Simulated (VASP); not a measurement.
Os, 1 atom in the cell. The structure is cubic, space group Pm-3m (No. 221). The conventional cell has a = 2.490 Å, b = 2.490 Å, c = 2.490 Å, α = 90.00°, β = 90.00°, γ = 90.00°. Within 3.3 Å of Os (site symmetry m-3m) lie 6 Os at 2.49 Å. This isn't the form of Os at room conditions, which is hcp.

* Program: VASP 6.6.1
* Task: relaxation of cell and atoms
* Functional: LDA
* Potentials or basis: VASP PAW LDA potentials, release 64 (Os)
* Cutoff: 600 eV
* k mesh: 17 × 17 × 17
* Occupations: fermi-dirac, width 0.1 eV
* Spin: no spin polarisation
* Dipole correction: no
* Further INCAR settings: ALGO = Normal; EDIFF = 1e-07; IBRION = 2; EDIFFG = -0.01; NSW = 80; ISIF = 3

Potentials or basis: VASP PAW LDA potentials, release 64 (Os).

The run is started by

```sh
$ cat potpaw_LDA.64/Os/POTCAR > POTCAR
$ mpirun -np 1 vasp_std > vasp.out
```

Hardware: 1 thread of Intel Xeon 8481C, with other jobs on the host.

Estimate the wall time of this run.

Wall time 58 s on 1 thread of Intel Xeon 8481C, with other jobs on the host, peak memory 0.15 GiB. Counts: scf iterations 34, k points 165, ion steps 4.
